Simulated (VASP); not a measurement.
# GaN (C2/m) in VASP: single point with PBE

Aim: the single point of GaN with PBE.

All numbers are computed with VASP 6.6.1; they aren't measurements. Logs are shortened: lines on timing, memory, paths and dates and some standing lists are left out, and cuts for length are marked.

## Step 1: The cell of the first run

It takes space group C2/m (No. 12, monoclinic). Conventional cell: a = 5.580 Å, b = 3.127 Å, c = 5.533 Å, α = 90.00°, β = 96.07°, γ = 90.00°. Ga (site symmetry m) has 3 N at 2.01 Å within 2.7 Å. N (site symmetry m) has 1 N at 1.50 Å and 3 Ga at 2.01 Å within 2.1 Å.

The cell was built from a structure type or drawn by symmetry, and may not be a known phase.

## Step 2: Single point, PBE

File INCAR:

```
SYSTEM = GaN
PREC = Accurate
ENCUT = 520
EDIFF = 1E-6
ISMEAR = 0
SIGMA = 0.1
LREAL = .FALSE.
LASPH = .TRUE.
NELM = 100
ALGO = Normal
ISIF = 2
LWAVE = .FALSE.
LCHARG = .TRUE.
GGA = PE
LELF = .TRUE.
LVHAR = .TRUE.
NBANDS = 26
```

File KPOINTS:

```
Automatic mesh
0
G
  16 16 8
  0 0 0
```

File POSCAR:

```
GaN
1.0
    2.7897471924     -1.5636648748     -0.0041477942
    2.7897471924      1.5636648748     -0.0041477942
   -0.5768419931      0.0000000000      5.5028827166
Ga N
2 2
Direct
    0.7902693073      0.7902693073      0.2119474372
    0.2097306927      0.2097306927      0.7880525628
    0.5222349870      0.5222349870      0.6362087668
    0.4777650130      0.4777650130      0.3637912332
```

Potentials or basis: VASP PAW PBE potentials, release 64 (Ga_d, N).

The run is started by

```console
cat potpaw_PBE.64/Ga_d/POTCAR potpaw_PBE.64/N/POTCAR > POTCAR
mpirun -np 1 vasp_std > vasp.out
```

OUTCAR:

```text
SYSTEM = GaN
   PREC = Accurate
   ENCUT = 520
   EDIFF = 1E-6
   ISMEAR = 0
   LREAL = .FALSE.
   LASPH = .TRUE.
   NELM = 100
   ISIF = 2
   GGA = PE

 ion  position               nearest neighbor table
   1  0.790  0.790  0.212-   4 2.01   4 2.01   4 2.01   2 2.82   2 2.82
   2  0.210  0.210  0.788-   3 2.01   3 2.01   3 2.01   1 2.82   1 2.82
   3  0.522  0.522  0.636-   4 1.50   2 2.01   2 2.01   2 2.01
   4  0.478  0.478  0.364-   3 1.50   1 2.01   1 2.01   1 2.01

  LATTYP: Found a base centered monoclinic cell.
 ALAT       =     5.5795005517
 B/A-ratio  =     0.5605035291
 C/A-ratio  =     0.9916719096
 COS(beta)  =    -0.1057327738

  Lattice vectors:

 A1 = (   2.7897471924,  -1.5636648748,  -0.0041477942)
 A2 = (   2.7897471924,   1.5636648748,  -0.0041477942)
 A3 = (  -0.5768419931,   0.0000000000,   5.5028827166)

Analysis of symmetry for initial positions (statically):
=====================================================================
 Subroutine PRICEL returns:
 Original cell was already a primitive cell.

 Routine SETGRP: Setting up the symmetry group for a
 base centered monoclinic supercell.

 Subroutine GETGRP returns: Found  4 space group operations
 (whereof  4 operations were pure point group operations)
 out of a pool of  4 trial point group operations.

The static configuration has the point symmetry C_2h.

Analysis of symmetry for dynamics (positions and initial velocities):
=====================================================================
 Subroutine PRICEL returns:
 Original cell was already a primitive cell.

 Routine SETGRP: Setting up the symmetry group for a
 base centered monoclinic supercell.

 Subroutine GETGRP returns: Found  4 space group operations
 (whereof  4 operations were pure point group operations)
 out of a pool of  4 trial point group operations.

The dynamic configuration has the point symmetry C_2h.

 Subroutine INISYM returns: Found  4 space group operations
 (whereof  4 operations are pure point group operations),
 and found     1 'primitive' translations

----------------------------------------------------------------------------------------

                                     Primitive cell

  volume of cell :      48.0022

  direct lattice vectors                    reciprocal lattice vectors
     2.789747192 -1.563664875 -0.004147794     0.179255647 -0.319761611  0.018790549
     2.789747192  1.563664875 -0.004147794     0.179255647  0.319761611  0.018790549
    -0.576841993  0.000000000  5.502882717     0.000270228  0.000000000  0.181751262

  length of vectors
     3.198086059  3.198086059  5.533033967     0.367060159  0.367060159  0.181751463

  position of ions in fractional coordinates (direct lattice)
     0.790269307  0.790269307  0.211947437
     0.209730693  0.209730693  0.788052563
     0.522234987  0.522234987  0.636208767
     0.477765013  0.477765013  0.363791233

  ion indices of the primitive-cell ions
   primitive index   ion index
                 1           1
                 2           2
                 3           3
                 4           4

----------------------------------------------------------------------------------------

 KPOINTS: Automatic mesh

Automatic generation of k-mesh.
 Grid dimensions read from file:
 generate k-points for:   16   16    8

 Generating k-lattice:

  Cartesian coordinates                     Fractional coordinates (reciprocal lattice)
     0.011203478 -0.019985101  0.001174409     0.062500000 -0.000000000  0.000000000
     0.011203478  0.019985101  0.001174409    -0.000000000  0.062500000  0.000000000
     0.000033778  0.000000000  0.022718908     0.000000000  0.000000000  0.125000000

  Length of vectors
     0.022941260  0.022941260  0.022718933

  Shift w.r.t. Gamma in fractional coordinates (k-lattice)
     0.000000000  0.000000000  0.000000000

 Subroutine IBZKPT returns following result:
 ===========================================

 Found    554 irreducible k-points:

 Following reciprocal coordinates:
            Coordinates               Weight
  0.000000  0.000000  0.000000      1.000000
  0.062500  0.000000  0.000000      4.000000
  0.125000  0.000000  0.000000      4.000000
  0.187500  0.000000 -0.000000      4.000000
  0.250000  0.000000  0.000000      4.000000
  0.312500  0.000000  0.000000      4.000000
[... 16 lines left out ...]
 -0.125000  0.062500  0.000000      4.000000
 -0.062500  0.062500  0.000000      2.000000
 [... further k-points ...]
   k-points           NKPTS =    554   k-points in BZ     NKDIM =    554   number of bands    NBANDS=     26
   number of dos      NEDOS =    301   number of ions     NIONS =      4
   total plane-waves  NPLWV =  24192
   dimension x,y,z NGX =    24 NGY =   24 NGZ =   42
   dimension x,y,z NGXF=    48 NGYF=   48 NGZF=   84
   ions per type =               2   2
   NGX,Y,Z   is equivalent  to a cutoff of  12.48, 12.48, 12.62 a.u.
   NGXF,Y,Z  is equivalent  to a cutoff of  24.95, 24.95, 25.24 a.u.
 SYSTEM =  GaN
   PREC   = accura    normal or accurate (medium, high low for compatibility)
   ISTART =      0    job   : 0-new  1-cont  2-samecut
   ICHARG =      2    charge: 1-file 2-atom 10-const
   ISPIN  =      1    spin polarized calculation?
   LNONCOLLINEAR =      F non collinear calculations
   LSORBIT =      F    spin-orbit coupling
   LASPH  =      T    aspherical Exc in radial PAW
   ENCUT  =  520.0 eV  38.22 Ry    6.18 a.u.   5.95  5.95 10.29*2*pi/ulx,y,z
   NELM   =    100;   NELMIN=  2; NELMDL= -5     # of ELM steps
   EDIFF  = 0.1E-05   stopping-criterion for ELM
   LREAL  =      F    real-space projection
   EDIFFG = 0.1E-04   stopping-criterion for IOM
   NSW    =      0    number of steps for IOM
   IBRION =     -1    ionic relax: 0-MD 1-quasi-New 2-CG
   NFREE  =      0    steps in history (QN), initial steepest desc. (CG)
   ISIF   =      2    stress and relaxation
   ISYM   =      2    0-nonsym 1-usesym 2-fastsym
   POTIM  = 0.5000    time-step for ionic-motion
   TEBEG  =    0.0;   TEEND  =   0.0 temperature during run
   PSTRESS=    0.0 pullay stress
   NELECT =      36.0000    total number of electrons
   NUPDOWN=      -1.0000    fix difference up-down
   EMIN   =  10.00;   EMAX   =-10.00  energy-range for DOS
   EFERMI =   0.00;   METHOD = LEGACY
   ISMEAR =     0;   SIGMA  =   0.10  broadening in eV -4-tet -1-fermi 0-gaus
   EFERMI_NEDOS =   21; number of points for ismear=-14 and -15
   IALGO  =     38    algorithm
   IMIX   =      4    mixing-type and parameters
     AMIX     =   0.40;   BMIX     =  1.00
     AMIX_MAG =   1.60;   BMIX_MAG =  1.00
  volume/ion in A,a.u.               =      12.00        80.98
  Fermi-wavevector in a.u.,A,eV,Ry     =   1.487380  2.810741 30.100163  2.212300
  Thomas-Fermi vector in A             =   2.600548
   LORBIT       =      0    0 simple, 1 ext, 2 COOP (PROOUT), +10 PAW based schemes
   GGA     = PE    functional components
   LHFCALC =     F    Hartree Fock is set to
   AEXX    =    0.0000 exact exchange contribution
   IVDW    =     0    specifies the selected vdW correction
   LEPSILON=     F    determine dielectric tensor
   LRPA    =     F    only Hartree local field effects (RPA)
 non-spin polarized calculation
 Gauss-broadening in eV      SIGMA  =   0.10
  energy-cutoff  :      520.00
  volume of cell :       48.00
 maximum number of plane-waves:      1316
   NGX = 11   NGY = 11   NGZ = 21

 number of electron      36.0000005 magnetization

 Free energy of the ion-electron system (eV)
  ---------------------------------------------------
  ext. energy  EPLUGINS =         0.00000000
  ---------------------------------------------------
  free energy    TOTEN  =       -21.77490926 eV

  energy without entropy =      -21.77331135  energy(sigma->0) =      -21.77411031

 E-fermi :   6.3363     XC(G=0): -11.5395

 val. band max:        6.3290856722   @ k =  -0.4375   0.1250   0.1250
 cond. band min:       6.3369817407   @ k =  -0.3125   0.3750   0.3750
 fundamental gap:      0.0078960685
 Fermi energy:         6.3362645799

 k-point     1 :       0.0000    0.0000    0.0000
  band No.  band energies     occupation
      1     -12.8462      2.00000
      2      -8.9351      2.00000
      3      -8.4963      2.00000
      4      -8.4734      2.00000
      5      -8.4511      2.00000
      6      -8.4473      2.00000
[... 18 lines left out ...]
     25      17.5894      0.00000
     26      18.4325      0.00000

 k-point     2 :       0.0625    0.0000    0.0000
  band No.  band energies     occupation
      1     -12.8184      2.00000
      2      -8.9285      2.00000
      3      -8.4931      2.00000
      4      -8.4705      2.00000
      5      -8.4533      2.00000
      6      -8.4455      2.00000
[... 18 lines left out ...]
     25      17.3364      0.00000
     26      18.0096      0.00000

 k-point     3 :       0.1250    0.0000    0.0000
  band No.  band energies     occupation
      1     -12.7385      2.00000
      2      -8.9155      2.00000
      3      -8.4856      2.00000
      4      -8.4642      2.00000
      5      -8.4573      2.00000
      6      -8.4315      2.00000
[... 18 lines left out ...]
     25      16.6209      0.00000
     26      17.1116      0.00000

 k-point     4 :       0.1875    0.0000   -0.0000
  band No.  band energies     occupation
      1     -12.6171      2.00000
      2      -8.9113      2.00000
      3      -8.4779      2.00000
      4      -8.4620      2.00000
      5      -8.4408      2.00000
      6      -8.4073      2.00000
[... 18 lines left out ...]
     25      15.7461      0.00000
     26      16.5560      0.00000
[... 496 lines left out ...]
      1     -12.5265      2.00000
      2      -8.9117      2.00000
      3      -8.4760      2.00000
      4      -8.4561      2.00000
      5      -8.4190      2.00000
      6      -8.4070      2.00000
[... 18 lines left out ...]
     25      15.3555      0.00000
     26      16.2537      0.00000

 k-point    23 :      -0.1250    0.0625    0.0000
  band No.  band energies     occupation
      1     -12.6610      2.00000
      2      -8.9057      2.00000
      3      -8.4743      2.00000
      4      -8.4694      2.00000
      5      -8.4483      2.00000
      6      -8.4290      2.00000
[... 18 lines left out ...]
     25      15.9232      0.00000
     26      16.3081      0.00000

 k-point    24 :      -0.0625    0.0625    0.0000
  band No.  band energies     occupation
      1     -12.7630      2.00000
      2      -8.9157      2.00000
      3      -8.4855      2.00000
      4      -8.4646      2.00000
      5      -8.4615      2.00000
      6      -8.4435      2.00000
[... 18 lines left out ...]
     25      16.6719      0.00000
     26      17.1568      0.00000

 [... further k-points ...]

------------------------ aborting loop because EDIFF is reached ----------------------------------------

  FORCE on cell =-STRESS in cart. coord.  units (eV):
  Direction    XX          YY          ZZ          XY          YZ          ZX
  --------------------------------------------------------------------------------------
  -------------------------------------------------------------------------------------
  Total        0.0308810      0.0327328      0.0614123      0.0000000      0.0000000      0.0034568
  in kB        1.0307203      1.0925294      2.0497670      0.0000000      0.0000000      0.1153771
  external PRESSURE =       1.3910056 kB  Pullay stress =       0.0000000 kB

 VOLUME and BASIS-vectors are now :
 -----------------------------------------------------------------------------
  energy-cutoff  :      520.00
  volume of cell :       48.00
      direct lattice vectors                 reciprocal lattice vectors
     2.789747192 -1.563664875 -0.004147794     0.179255647 -0.319761611  0.018790549
     2.789747192  1.563664875 -0.004147794     0.179255647  0.319761611  0.018790549
    -0.576841993  0.000000000  5.502882717     0.000270228  0.000000000  0.181751262

 POSITION                                       TOTAL-FORCE (eV/Angst)
 -----------------------------------------------------------------------------------
      4.28704      0.00000      1.15977         0.000392      0.000000     -0.014800
      0.71561      0.00000      4.33482        -0.000392      0.000000      0.014800
      2.54682      0.00000      3.49665         0.000555      0.000000      0.020163
      2.45584      0.00000      1.99794        -0.000555      0.000000     -0.020163
 -----------------------------------------------------------------------------------
    total drift:                                0.000000     -0.000000     -0.000000

  FREE ENERGIE OF THE ION-ELECTRON SYSTEM (eV)
  ---------------------------------------------------
  free  energy   TOTEN  =       -21.7749092638 eV

  energy  without entropy=      -21.7733113522  energy(sigma->0) =      -21.77411031
```

Run time: 10 min. Hardware: 1 thread of Intel Xeon 8259CL, shared host; peak memory 0.62 GiB.

Results:

```
Free energy            : -21.7749 eV
Pressure               : 0.1 GPa
Largest force          : 0.020 eV/Å
Band gap on the k mesh : zero (bands 18 and 19 overlap by 1.22 eV)
```

Forces on the atoms (eV/Å):
```
Ga   0.000  0.000 -0.015
Ga   0.000  0.000  0.015
N    0.001  0.000  0.020
N   -0.001  0.000 -0.020
```
